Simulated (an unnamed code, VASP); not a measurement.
## Li2Hg: VASP beside the unnamed code

The input POSCAR:

```
Li2Hg
1.0
    0.0000000000      3.0740010000      3.0740010000
    3.0740010000      0.0000000000      3.0740010000
    3.0740010000      3.0740010000      0.0000000000
Hg Li
1 2
Direct
    0.0000000000      0.0000000000      0.0000000000
    0.2500000000      0.2500000000      0.2500000000
    0.7500000000      0.7500000000      0.7500000000
```

INCAR.step1

```
PREC = Accurate ; ENCUT = 830
ISMEAR = -1 ; SIGMA = 0.1
LREAL = F ; LASPH = T
NELM = 120 ; NBANDS = 16
GGA = PE ; ALGO = Normal
EDIFF = 1E-5 ; LWAVE = T
LCHARG = F ; GGA_COMPAT = F
```

The input INCAR.step2:

```
PREC = Accurate ; ENCUT = 830
EDIFF = 1E-6 ; ISMEAR = -1
SIGMA = 0.1 ; LREAL = F
LASPH = T ; NELM = 120
ALGO = Normal ; ISIF = 2
LWAVE = F ; LCHARG = F
METAGGA = R2SCAN ; LMIXTAU = T
NBANDS = 16 ; ISTART = 1
GGA_COMPAT = F
```

Contents of KPOINTS:

```
Automatic mesh
0
Gamma
  5 5 5
```

Input for the unnamed code:

```yaml
crystal:
  lattice:
    - [0.0, 3.074001, 3.074001]
    - [3.074001, 0.0, 3.074001]
    - [3.074001, 3.074001, 0.0]
  atoms:
    - { symbol: Hg, position: [0.0, 0.0, 0.0] }
    - { symbol: Li, position: [0.25, 0.25, 0.25] }
    - { symbol: Li, position: [0.75, 0.75, 0.75] }
  symmetry: { tolerance: 0.0003 }
kpoints:
  mp_grid: { grid: [5, 5, 5], shift: [0, 0, 0] }
scf:
  occupations: { method: fermi_dirac }
  mixing: { preconditioner: kerker_dos }
hamiltonian:
  pseudopotentials: { kind: paw }
  xc: r2scan
basis:
  ecutwfc: 500
output:
  forces: true
  stress: true
  eigenvalues: true
accuracy: medium
```

Alike in both runs: task single point; functional r2SCAN; k mesh 5 × 5 × 5; no spin polarisation.

```csv
,VASP,unnamed code
version,VASP 6.6.1,unnamed code
potentials or method,"VASP PAW PBE potentials, release 64 (Hg, Li_sv)",PAW plane waves
plane-wave cutoff (eV),830,500
occupations,"fermi-dirac, width 0.1 eV",fermi-dirac
valence electrons in the cell,18,26
```

```csv
,VASP,unnamed code,unnamed code less VASP
gap on the k mesh at the Fermi level (eV),none,none,-
pressure (GPa),2.9,3.3,+0.38
```

VASP's potentials were made for PBE, not for r2SCAN. A gap of «none» marks a metal or a gap that the smearing closes. VASP's potentials hold 18 valence electrons a cell and the unnamed code's 26, so a difference there can come from the potentials and not from the codes.

Neither program's run includes spin-orbit coupling.

Time and hardware:

|  | VASP | unnamed code |
| --- | --- | --- |
| wall time | not given | 1.8 s |
| run on | 1 core | 1 thread |
| processor | Intel Xeon 8481C | AMD EPYC 9R14 (Zen 4) |
| launch command | `mpirun -np 1 vasp_std > vasp.out` | `dft run input.yaml --threads 1 --pin off --max-ram 2560MiB --backend cpu --events-out ev --progress --plain --runs-dir out` |

Each run was timed once on a host shared with other jobs, which can slow it. A run may also have computed things that aren't shown. The unnamed code was a development build.
